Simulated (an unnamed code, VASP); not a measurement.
**Nb: VASP beside the unnamed code**

The input INCAR:

```
SYSTEM = Nb
PREC = Accurate
ENCUT = 500
EDIFF = 1E-6
ISMEAR = -1
SIGMA = 0.05
LREAL = .FALSE.
LASPH = .TRUE.
NELM = 120
ALGO = Normal
ISIF = 2
LWAVE = .FALSE.
LCHARG = .FALSE.
NBANDS = 12
GGA_COMPAT = .FALSE.
```

Contents of KPOINTS:

```
Automatic mesh
0
G
  6 6 6
  0 0 0
```

Contents of POSCAR:

```
Nb
1.0
   -1.6639500000      1.6639500000      1.6639500000
    1.6639500000     -1.6639500000      1.6639500000
    1.6639500000      1.6639500000     -1.6639500000
Nb
1
Direct
    0.0000000000      0.0000000000      0.0000000000
```

Contents of input.yaml:

```yaml
crystal:
  lattice:
    - [-1.66395, 1.66395, 1.66395]
    - [1.66395, -1.66395, 1.66395]
    - [1.66395, 1.66395, -1.66395]
  atoms:
    - { symbol: Nb, position: [0.0, 0.0, 0.0] }
hamiltonian:
  xc: lda
  pseudopotentials: { kind: paw }
kpoints:
  mp_grid: { grid: [6, 6, 6] }
scf:
  occupations: { method: fermi_dirac, width: 0.05 }
  n_extra_bands: 6
output:
  forces: true
  stress: true
  eigenvalues: true
  dos: { projected: true, de: 0.05, nscf_kmesh: { grid: [9, 9, 9] } }
```

Alike in both runs: functional LDA; k mesh 6 × 6 × 6; occupations fermi-dirac, width 0.05 eV; no spin polarisation.

|  | VASP | unnamed code |
| --- | --- | --- |
| version | VASP 6.6.1 | unnamed code |
| potentials or method | VASP PAW LDA potentials, release 64 (Nb_sv) | unnamed-code PAW |
| plane-wave cutoff (eV) | 500 | 420 |
| valence electrons in the cell | 13 | 13 |
| task | single point | projected density of states |

|  | VASP | unnamed code | unnamed code less VASP |
| --- | --- | --- | --- |
| gap on the k mesh at the Fermi level (eV) | none | none | - |
| pressure (GPa) | -15.0 | -14.8 | +0.16 |

LDA's correlation is that of Perdew and Zunger in VASP and of Perdew and Wang (1992) in the unnamed code. A gap of «none» marks a metal or a gap that the smearing closes.

The k mesh is coarse, so the values compare programs but aren't converged.

How long it took:

|  | VASP | unnamed code |
| --- | --- | --- |
| wall time | not given | 0.52 s |
| run on | 1 core | 2 threads |
| processor | Intel Xeon 8259CL | Arm Neoverse V1 |
| launch command | `mpirun -np 1 vasp_std > vasp.out` | `dft run input.yaml --threads 2 --pin off --max-ram 5632MiB --backend cpu --events-out ev --progress --plain --runs-dir out` |

Each run was timed once on a host shared with other jobs, which can slow it. A time includes anything else that the run computed. The unnamed code was a development build. These times show the scale of the cost.
